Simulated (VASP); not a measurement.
Set up this calculation in VASP 6.6.1, as the native input.

| Item | Value |
| --- | --- |
| Task | single point |
| Functional | PBE |
| Potentials or basis | VASP PAW PBE potentials, release 64 (Cd, Se) |
| Cutoff | 500 eV |
| k mesh | 9 × 9 × 9 |
| Occupations | gaussian, width 0.02 eV |
| Spin | no spin polarisation |
| Dipole correction | no |
| Further INCAR settings | ALGO = Normal; EDIFF = 1e-06; NBANDS = 16 |

The structure of CdSe lies in POSCAR:

```
CdSe
1.0
   -0.0352939167      3.0940773504      3.0940773504
    3.0940773504     -0.0352939167      3.0940773504
    3.0940773504      3.0940773504     -0.0352939167
Cd Se
1 1
Direct
   -0.0010933233     -0.0010933233     -0.0010933233
    0.2510933233      0.2510933233      0.2510933233
```

This cell differs from its parent crystal: strained cell.

One way to write it, as run:

INCAR

```
SYSTEM = CdSe
PREC = Accurate
ENCUT = 500
EDIFF = 1E-6
ISMEAR = 0
SIGMA = 0.02
LREAL = .False.
LASPH = .True.
NELM = 120
ALGO = Normal
ISIF = 2
LWAVE = .False.
LCHARG = .False.
GGA = PE
NBANDS = 16
GGA_COMPAT = .False.
```

KPOINTS

```
Automatic mesh
0
Gamma
  9 9 9
  0 0 0
```

Potentials or basis: VASP PAW PBE potentials, release 64 (Cd, Se).

Run with:

```sh
$ cat potpaw_PBE.64/Cd/POTCAR potpaw_PBE.64/Se/POTCAR > POTCAR
$ mpirun -np 1 vasp_std > vasp.out
```

It gave:

```json
{
  "Pressure": "-0.3 GPa",
  "Band gap on the k mesh": "0.42 eV"
}
```

Caveat: the cell differs from its parent crystal (strained cell); semilocal functionals underestimate gaps, and a narrow one can read as zero.

Run time: 60 s on 1 thread of Intel Xeon 8481C, on a shared host, peak memory 0.23 GiB.
